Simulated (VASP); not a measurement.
Set up this calculation in VASP 6.6.1, as the native input.

* Task: single point
* Functional: LDA
* Potentials or basis: VASP PAW LDA potentials, release 64 (Ti_sv, H)
* Cutoff: 520 eV
* k mesh: 18 × 18 × 18
* Occupations: gaussian, width 0.15 eV
* Spin: no spin polarisation
* Dipole correction: no
* Further INCAR settings: ALGO = Normal; EDIFF = 1e-07; NBANDS = 14

The structure of TiH lies in POSCAR:

```
TiH
1.0
    0.0000000000      2.0516219871      2.0516219871
    2.1952355262      0.0000000000      2.0516219871
    2.1952355262      2.0516219871      0.0000000000
Ti H
1 1
Direct
   -0.0005727448      0.0005727448      0.0005727448
    0.5271979928      0.4728020072      0.4728020072
```

This cell differs from its parent crystal: atoms displaced along a vibrational mode, the cell strained.

One way to write it, as run:

INCAR

```
  PREC = Accurate
  ENCUT = 520
  EDIFF = 1E-7
  ISMEAR = 0
  SIGMA = 0.15
  LREAL = False
  LASPH = True
  NELM = 60
  ALGO = Normal
  ISIF = 2
  LWAVE = False
  LCHARG = False
  NBANDS = 14
```

KPOINTS

```
regular mesh
0
Gamma
  18 18 18
```

Potentials or basis: VASP PAW LDA potentials, release 64 (Ti_sv, H).

The run is started by

```sh
$ cat potpaw_LDA.64/Ti_sv/POTCAR potpaw_LDA.64/H/POTCAR > POTCAR
$ mpirun -np 1 vasp_std > vasp.out
```

It gave:

```yaml
Pressure: -9.1 GPa
Largest_force: 0.096 eV/Å
Band_gap_on_the_k_mesh: zero (an odd number of electrons rules out a gap without spin polarisation)
```

Caveat: the cell differs from its parent crystal (atoms displaced along a vibrational mode, the cell strained); the cell stands under tension; an odd number of electrons without spin polarisation forces a metal; a magnetic or distorted state may lie lower.

Run time: 34 s on 1 thread of Intel(R) Xeon(R) 6975P-C (Granite Rapids), with other jobs on the host, peak memory 0.23 GiB.
